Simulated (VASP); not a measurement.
The system is FeO.

```
Fe O
1.0
    -1.63353    1.63353    2.12425
     1.63353   -1.63353    2.12425
     1.63353    1.63353   -2.12425
Fe O
1 1
Direct
  0.00000 0.00000 0.00000
  0.50000 0.50000 0.00000
```

Base run:

* Program: VASP 6.6.1
* Functional: LDA
* Potentials or basis: VASP PAW LDA potentials, release 64 (Fe_sv, O)
* Cutoff: 700 eV
* k mesh: 12 × 12 × 12
* Occupations: fermi-dirac, width 0.05 eV
* Spin: collinear spin, ferromagnetic start
* Starting moments: [3.0, 0.0] μB

Its results: band gap on the k mesh zero (filled and empty bands overlap); pressure -29.1 GPa; net moment 4.00 μB per cell; site moments Fe +3.43; O +0.30 μB.

Problem. The run is repeated on the same cell with these changes: potentials or basis from VASP PAW LDA potentials, release 64 (Fe_sv, O) to VASP PAW LDA potentials, release 64 (Fe, O); cutoff from 700 eV to 520 eV; further incar settings from ALGO = Normal; EDIFF = 1e-06; NBANDS = 22 to ALGO = Normal; EDIFF = 1e-07; NBANDS = 18; valence electrons from 22 to 14. What comes out?

Solution. Band gap on the k mesh zero (filled and empty bands overlap); pressure -28.1 GPa; net moment 4.00 μB per cell; site moments Fe +3.58; O +0.30 μB.

Caveats: the cell stands under tension; a cell with one magnetic atom can't hold antiferromagnetic order, which such compounds often take; semilocal functionals often make such compounds metallic where correlation or magnetic order opens a gap, which also shifts bond lengths.

Run times: of two timed runs behind this (LDA single point; inputs of 2 atoms), the shorter took 43 s of wall time and the longer 1.7 min, on one MPI rank of Intel Xeon 6975P-C (Granite Rapids). Launch command: `mpirun -np 1 vasp_std > vasp.out`. The hosts were shared, so the times are rough.
